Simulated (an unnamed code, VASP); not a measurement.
## Be: VASP beside the unnamed code

```
CELL_PARAMETERS angstrom
0.00000 1.57310 1.57310
1.57310 0.00000 1.57310
1.57310 1.57310 0.00000
ATOMIC_POSITIONS crystal
Be 0.00000 0.00000 0.00000
```

Alike in both runs: functional PBEsol; k mesh 30 × 30 × 30; occupations gaussian, width 0.1 eV; no spin polarisation.

The unnamed code relaxed the structure, and its values are those at the end. VASP's run is a single point on that final structure, the one shown.

|  | VASP | unnamed code |
| --- | --- | --- |
| version | VASP 6.6.1 | unnamed code |
| potentials or method | VASP PAW PBE potentials, release 64 (Be), cutoff 520 eV | scalar-relativistic, plane waves, PAW |
| valence electrons in the cell | 2 | 2 |

VASP gave:

| Item | Value |
| --- | --- |
| gap on the k mesh at the Fermi level (eV) | none |
| pressure (GPa) | 0.4 |

Problem. What did the unnamed code give for the same quantities?

Solution. gap on the k mesh at the Fermi level (eV): none; pressure (GPa): 0.0.

VASP's potentials were made for PBE, not for PBEsol. A gap of «none» marks a metal or a gap that the smearing closes.
